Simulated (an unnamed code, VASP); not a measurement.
## H2CO2: VASP beside the unnamed code

Contents of POSCAR:

```
H2CO2
1.0
   12.6897444414      0.0000000000      0.0000000000
    0.0000000000     13.1897444414      0.0000000000
    0.0000000000      0.0000000000     13.6897444414
O C H
2 1 2
Direct
    0.5355372600      0.4988879000      0.4356316500
    0.4986836000      0.4094148200      0.5707088200
    0.4954191900      0.4883150500      0.5271778200
    0.5247817700      0.5684804400      0.4138650300
    0.4600623300      0.5592739300      0.5565533000
```

Contents of INCAR.step1:

```
ALGO = Normal
EDIFF = 1E-5
ENCUT = 520
GGA = PE
GGA_COMPAT = False
ISIF = 2
ISMEAR = 0
LASPH = True
LCHARG = False
LREAL = False
LWAVE = True
NBANDS = 17
NELM = 120
NELMDL = -8
PREC = Accurate
SIGMA = 0.005
```

INCAR.step2

```
ALGO = Normal
EDIFF = 1E-6
ENCUT = 520
GGA = PE
GGA_COMPAT = False
HFSCREEN = 0.2079
ISIF = 2
ISMEAR = 0
ISTART = 1
IVDW = 12
LASPH = True
LCHARG = False
LHFCALC = True
LREAL = False
LWAVE = False
NBANDS = 17
NELM = 120
PREC = Accurate
PRECFOCK = Normal
SIGMA = 0.005
VDW_A1 = 0.383
VDW_A2 = 5.685
VDW_S6 = 1.0
VDW_S8 = 2.31
```

File KPOINTS:

```
k-points
0
Gamma
  1 1 1
```

Input for the unnamed code:

```yaml
crystal:
  lattice:
    - [12.6897444414, 0.0, 0.0]
    - [0.0, 13.1897444414, 0.0]
    - [0.0, 0.0, 13.6897444414]
  atoms:
    - { symbol: O, position: [0.53553726, 0.4988879, 0.43563165] }
    - { symbol: C, position: [0.49541919, 0.48831505, 0.52717782] }
    - { symbol: O, position: [0.4986836, 0.40941482, 0.57070882] }
    - { symbol: H, position: [0.52478177, 0.56848044, 0.41386503] }
    - { symbol: H, position: [0.46006233, 0.55927393, 0.5565533] }
hamiltonian:
  xc: hse06
  dispersion: d3bj
kpoints:
  mp_grid: { grid: [1, 1, 1] }
scf:
  occupations: { method: gaussian, width: 0.005 }
  max_iter: 140
  lower_state_search: "off"
output:
  forces: false
```

Alike in both runs: task single point; functional HSE06; dispersion D3(BJ); k mesh 1 × 1 × 1; occupations gaussian, width 0.005 eV; no spin polarisation.

```csv
,VASP,unnamed code
version,VASP 6.6.1,unnamed code
potentials or method,"VASP PAW PBE potentials, release 64 (O, C, H)","scalar-relativistic, plane waves, PAW"
plane-wave cutoff (eV),520,420
valence electrons in the cell,18,18
```

```tsv
	VASP	unnamed code	unnamed code less VASP
gap on the k mesh at the Fermi level (eV)	7.27	7.27	+0.005
```

Noted on VASP's run: the standard files for N, O and F lose accuracy on very short bonds.

Run times:

|  | VASP | unnamed code |
| --- | --- | --- |
| wall time | not given | 3.8 s |
| run on | 1 core | 2 threads |
| processor | Intel Xeon Platinum 8375C (Ice Lake) | AMD EPYC 7R13 (Zen 3) |
| GPUs | none | 1 NVIDIA H100 GPU |
| launch command | `mpirun -np 1 vasp_gam > vasp.out` | not recorded |

Each run was timed once on a host shared with other jobs, which can slow it. A time includes anything else that the run computed. The unnamed code was a development build. These times show the scale of the cost.
